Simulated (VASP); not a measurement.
# TiSi (P1) in VASP: notebook

The runs below take TiSi through single point, with PBEsol.

All numbers are computed with VASP 6.6.1; they aren't measurements. Logs are shortened: lines on timing, memory, paths and dates and some standing lists are left out, and cuts for length are marked.

## 1. The cell of the first run

The typed cell holds 2 atoms: a = 2.768 Å, b = 2.796 Å, c = 3.779 Å, α = 90.12°, β = 90.23°, γ = 98.28°.

## 2. Single point, PBEsol

The input, INCAR:

```
PREC = Accurate ; ENCUT = 520
EDIFF = 1E-6 ; ISMEAR = 0
SIGMA = 0.1 ; LREAL = False
LASPH = True ; NELM = 100
ALGO = Normal ; ISIF = 2
LWAVE = False ; LCHARG = False
GGA = PS ; NBANDS = 15
```

The input, KPOINTS:

```
regular mesh
0
Gamma
  1 1 1
```

The input, POSCAR:

```
TiSi
1.0
    1.8095908619     -2.0951344723     -0.0054632412
    1.8308888469      2.1134006668     -0.0030200312
   -0.0088839883      0.0021943956      3.7788288131
Ti Si
1 1
Direct
    0.4914330599      0.5029933751     -0.0152611325
   -0.0332980432     -0.0074852665      0.4997889997
```

Potentials or basis: VASP PAW PBE potentials, release 64 (Ti_sv, Si).

On the command line:

```console
> cat potpaw_PBE.64/Ti_sv/POTCAR potpaw_PBE.64/Si/POTCAR > POTCAR
> mpirun -np 1 vasp_gam > vasp.out
```

OUTCAR:

```text
PREC = Accurate
   ENCUT = 520
   EDIFF = 1E-6
   ISMEAR = 0
   LREAL = False
   LASPH = True
   NELM = 100
   ISIF = 2
   GGA = PS

 ion  position               nearest neighbor table
   1  0.491  0.503  0.985-   2 2.54   2 2.62   2 2.62   2 2.72   2 2.77   2 2.81   2 2.84   2 2.89

   2  0.967  0.993  0.500-   1 2.54   1 2.62   1 2.62   1 2.72   1 2.77   1 2.81   1 2.84   1 2.89

  LATTYP: Found a triclinic cell.
 ALAT       =     3.7788398933
 B/A-ratio  =     1.2419791627
 C/A-ratio  =     1.8350456349
 COS(alpha) =     0.0000454697
 COS(beta)  =     0.5409126712
 COS(gamma) =     0.8074962638

  Lattice vectors:

 A1 = (   0.0088839883,  -0.0021943956,  -3.7788288131)
 A2 = (   1.8184748502,  -2.0973288679,  -3.7842920543)
 A3 = (  -5.4411865824,   2.0746738822,  -3.7648822995)

Analysis of symmetry for initial positions (statically):
=====================================================================
 Subroutine PRICEL returns:
 Original cell was already a primitive cell.

 Routine SETGRP: Setting up the symmetry group for a
 triclinic supercell.

 Subroutine GETGRP returns: Found  1 space group operations
 (whereof  1 operations were pure point group operations)
 out of a pool of  2 trial point group operations.

The static configuration has the point symmetry C_1 .

Analysis of symmetry for dynamics (positions and initial velocities):
=====================================================================
 Subroutine PRICEL returns:
 Original cell was already a primitive cell.

 Routine SETGRP: Setting up the symmetry group for a
 triclinic supercell.

 Subroutine GETGRP returns: Found  1 space group operations
 (whereof  1 operations were pure point group operations)
 out of a pool of  2 trial point group operations.

The dynamic configuration has the point symmetry C_1 .

 Subroutine INISYM returns: Found  1 space group operations
 (whereof  1 operations are pure point group operations),
 and found     1 'primitive' translations

----------------------------------------------------------------------------------------

                                     Primitive cell

  volume of cell :      28.9470

  direct lattice vectors                    reciprocal lattice vectors
     1.809590862 -2.095134472 -0.005463241     0.275890142 -0.239009013  0.000787409
     1.830888847  2.113400667 -0.003020031     0.273504973  0.236227957  0.000505828
    -0.008883988  0.002194396  3.778828813     0.000617453 -0.000156754  0.264633800

  length of vectors
     2.768435911  2.796180514  3.778839893     0.365022326  0.361398498  0.264634567

  position of ions in fractional coordinates (direct lattice)
     0.491433060  0.502993375  0.984738867
     0.966701957  0.992514734  0.499789000

  ion indices of the primitive-cell ions
   primitive index   ion index
                 1           1
                 2           2

----------------------------------------------------------------------------------------

 KPOINTS: regular mesh

Automatic generation of k-mesh.
 Grid dimensions read from file:
 generate k-points for:    1    1    1

 Generating k-lattice:

  Cartesian coordinates                     Fractional coordinates (reciprocal lattice)
     0.275890142 -0.239009013  0.000787409     1.000000000 -0.000000000  0.000000000
     0.273504973  0.236227957  0.000505828     0.000000000  1.000000000  0.000000000
     0.000617453 -0.000156754  0.264633800    -0.000000000 -0.000000000  1.000000000

  Length of vectors
     0.365022326  0.361398498  0.264634567

  Shift w.r.t. Gamma in fractional coordinates (k-lattice)
     0.000000000  0.000000000  0.000000000

 Subroutine IBZKPT returns following result:
 ===========================================

 Found      1 irreducible k-points:

 Following reciprocal coordinates:
            Coordinates               Weight
  0.000000  0.000000  0.000000      1.000000
   k-points           NKPTS =      1   k-points in BZ     NKDIM =      1   number of bands    NBANDS=     15
   number of dos      NEDOS =    301   number of ions     NIONS =      2
   total plane-waves  NPLWV =  16128
   dimension x,y,z NGX =    24 NGY =   24 NGZ =   28
   dimension x,y,z NGXF=    48 NGYF=   48 NGZF=   56
   ions per type =               1   1
   NGX,Y,Z   is equivalent  to a cutoff of  14.41, 14.27, 12.32 a.u.
   NGXF,Y,Z  is equivalent  to a cutoff of  28.82, 28.54, 24.64 a.u.
 SYSTEM =  unknown system
   PREC   = accura    normal or accurate (medium, high low for compatibility)
   ISTART =      0    job   : 0-new  1-cont  2-samecut
   ICHARG =      2    charge: 1-file 2-atom 10-const
   ISPIN  =      1    spin polarized calculation?
   LNONCOLLINEAR =      F non collinear calculations
   LSORBIT =      F    spin-orbit coupling
   LASPH  =      T    aspherical Exc in radial PAW
   ENCUT  =  520.0 eV  38.22 Ry    6.18 a.u.   5.15  5.20  7.03*2*pi/ulx,y,z
   NELM   =    100;   NELMIN=  2; NELMDL= -5     # of ELM steps
   EDIFF  = 0.1E-05   stopping-criterion for ELM
   LREAL  =      F    real-space projection
   EDIFFG = 0.1E-04   stopping-criterion for IOM
   NSW    =      0    number of steps for IOM
   IBRION =     -1    ionic relax: 0-MD 1-quasi-New 2-CG
   NFREE  =      0    steps in history (QN), initial steepest desc. (CG)
   ISIF   =      2    stress and relaxation
   ISYM   =      2    0-nonsym 1-usesym 2-fastsym
   POTIM  = 0.5000    time-step for ionic-motion
   TEBEG  =    0.0;   TEEND  =   0.0 temperature during run
   PSTRESS=    0.0 pullay stress
   NELECT =      16.0000    total number of electrons
   NUPDOWN=      -1.0000    fix difference up-down
   EMIN   =  10.00;   EMAX   =-10.00  energy-range for DOS
   EFERMI =   0.00;   METHOD = LEGACY
   ISMEAR =     0;   SIGMA  =   0.10  broadening in eV -4-tet -1-fermi 0-gaus
   EFERMI_NEDOS =   21; number of points for ismear=-14 and -15
   IALGO  =     38    algorithm
   IMIX   =      4    mixing-type and parameters
     AMIX     =   0.40;   BMIX     =  1.00
     AMIX_MAG =   1.60;   BMIX_MAG =  1.00
  volume/ion in A,a.u.               =      14.47        97.67
  Fermi-wavevector in a.u.,A,eV,Ry     =   1.343529  2.538902 24.559475  1.805070
  Thomas-Fermi vector in A             =   2.471596
   LORBIT       =      0    0 simple, 1 ext, 2 COOP (PROOUT), +10 PAW based schemes
   GGA     = PS    functional components
   LHFCALC =     F    Hartree Fock is set to
   AEXX    =    0.0000 exact exchange contribution
   IVDW    =     0    specifies the selected vdW correction
   LEPSILON=     F    determine dielectric tensor
   LRPA    =     F    only Hartree local field effects (RPA)
 non-spin polarized calculation
 Gauss-broadening in eV      SIGMA  =   0.10
  energy-cutoff  :      520.00
  volume of cell :       28.95
 maximum number of plane-waves:       383
 NGX is ok and might be reduce to    24
   NGX = 11   NGY = 11   NGZ = 15

 number of electron      16.0000000 magnetization

 Free energy of the ion-electron system (eV)
  ---------------------------------------------------
  ext. energy  EPLUGINS =         0.00000000
  ---------------------------------------------------
  free energy    TOTEN  =       -14.89896046 eV

  energy without entropy =      -14.89896046  energy(sigma->0) =      -14.89896046

 E-fermi :  11.2717     XC(G=0): -11.8429

 val. band max:       10.6196577832   @ k =   0.0000   0.0000   0.0000
 cond. band min:      13.0215667409   @ k =   0.0000   0.0000   0.0000
 fundamental gap:      2.4019089577
 Fermi energy:        11.2717399254

 k-point     1 :       0.0000    0.0000    0.0000
  band No.  band energies     occupation
      1     -44.4095      2.00000
      2     -21.3437      2.00000
      3     -20.3185      2.00000
      4     -20.2149      2.00000
      5      -2.7610      2.00000
      6       8.1481      2.00000
      7       8.9936      2.00000
      8      10.6197      2.00000
      9      13.0216      0.00000
     10      13.8562      0.00000
     11      13.8799      0.00000
     12      14.8263      0.00000
     13      15.0988      0.00000
     14      17.0942      0.00000
     15      17.4657      0.00000

------------------------ aborting loop because EDIFF is reached ----------------------------------------

  FORCE on cell =-STRESS in cart. coord.  units (eV):
  Direction    XX          YY          ZZ          XY          YZ          ZX
  --------------------------------------------------------------------------------------
  -------------------------------------------------------------------------------------
  Total       -6.5111050    -19.5942944     19.0139611      0.0625171     -0.0565772      0.2673671
  in kB     -360.3811309  -1084.5185262   1052.3978406      3.4602391     -3.1314722     14.7984191
  external PRESSURE =    -130.8339388 kB  Pullay stress =       0.0000000 kB

 VOLUME and BASIS-vectors are now :
 -----------------------------------------------------------------------------
  energy-cutoff  :      520.00
  volume of cell :       28.95
      direct lattice vectors                 reciprocal lattice vectors
     1.809590862 -2.095134472 -0.005463241     0.275890142 -0.239009013  0.000787409
     1.830888847  2.113400667 -0.003020031     0.273504973  0.236227957  0.000505828
    -0.008883988  0.002194396  3.778828813     0.000617453 -0.000156754  0.264633800

 POSITION                                       TOTAL-FORCE (eV/Angst)
 -----------------------------------------------------------------------------------
      1.80147      0.03557      3.71696         0.016711     -0.048401      0.771517
      3.56208      0.07331      1.88034        -0.016711      0.048401     -0.771517
 -----------------------------------------------------------------------------------
    total drift:                               -0.000151      0.000014     -0.000370

  FREE ENERGIE OF THE ION-ELECTRON SYSTEM (eV)
  ---------------------------------------------------
  free  energy   TOTEN  =       -14.8989604639 eV

  energy  without entropy=      -14.8989604639  energy(sigma->0) =      -14.89896046
```

Wall time 2.9 s (1 thread of Intel Xeon 8259CL, shared host); peak memory 0.13 GiB.

Results:

```
Free energy   : -14.8990 eV
Pressure      : -13.1 GPa
Largest force : 0.773 eV/Å
```

Forces on the atoms (eV/Å):
```
Ti   0.017 -0.048  0.772
Si  -0.017  0.048 -0.772
```

Stress tensor (GPa, compression positive):
```
 -36.04    0.35    1.48
   0.35 -108.45   -0.31
   1.48   -0.31  105.24
```

Levels at points of the mesh, in eV from the Fermi level:
| k point | band 4 | band 5 | band 6 | band 7 | band 8 | band 9 | band 10 | band 11 | band 12 | band 13 |
| --- | --- | --- | --- | --- | --- | --- | --- | --- | --- | --- |
| (0.00, 0.00, 0.00) | -31.49 | -14.03 | -3.12 | -2.28 | -0.65 | 1.75 | 2.58 | 2.61 | 3.55 | 3.83 |

Caveat: the k points lie up to 2.29 Å⁻¹ apart; the PAW data sets were made with another functional, which shifts forces and pressure a little.

[end of part 1 of 2]
